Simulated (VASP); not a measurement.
Wanted: the native input for a VASP 6.6.1 run.

```yaml
Task: single point
Functional: LDA
Potentials_or_basis: VASP PAW LDA potentials, release 64 (Ni)
Cutoff: 520 eV
k_mesh: 8 × 8 × 8
Occupations: fermi-dirac, width 0.1 eV
Spin: no spin polarisation
Dipole_correction: no
Further_INCAR_settings: ALGO = Normal; EDIFF = 1e-06; NBANDS = 50
```

The structure of Ni lies in POSCAR:

```
Ni
1.0
    4.3411701780      0.0000000000      0.0000000000
    0.0000000000      4.3411701780      0.0000000000
    0.0000000000      0.0000000000      4.3411701780
Ni
8
Direct
    0.0000000000      1.0000000000      0.0000000000
    0.5000000000      0.5000000000      0.5000000000
    0.2500000000      0.0000000000      0.5000000000
    0.7500000000      0.0000000000      0.5000000000
    0.5000000000      0.2500000000      1.0000000000
    0.5000000000      0.7500000000      1.0000000000
    1.0000000000      0.5000000000      0.2500000000
    1.0000000000      0.5000000000      0.7500000000
```

These files were run (other wordings do the same):

INCAR

```
SYSTEM = Ni
PREC = Accurate ; ENCUT = 520
EDIFF = 1E-6 ; ISMEAR = -1
SIGMA = 0.1 ; LREAL = .FALSE.
LASPH = .TRUE. ; NELM = 80
ALGO = Normal ; ISIF = 2
LWAVE = .FALSE. ; LCHARG = .FALSE.
NBANDS = 50
```

KPOINTS

```
regular mesh
0
G
  8 8 8
  0 0 0
```

Potentials or basis: VASP PAW LDA potentials, release 64 (Ni).

Command:

```console
$ cat potpaw_LDA.64/Ni/POTCAR > POTCAR
$ mpirun -np 1 vasp_std > vasp.out
```

It gave:

```
Pressure               : -0.1 GPa
Band gap on the k mesh : zero (bands 40 and 41 overlap by 0.20 eV)
```

Caveat: the run has no spin polarisation.

Wall time 80 s on 1 thread of Intel(R) Xeon(R) Platinum 8488C (Sapphire Rapids), with other jobs on the host, peak memory 0.21 GiB.
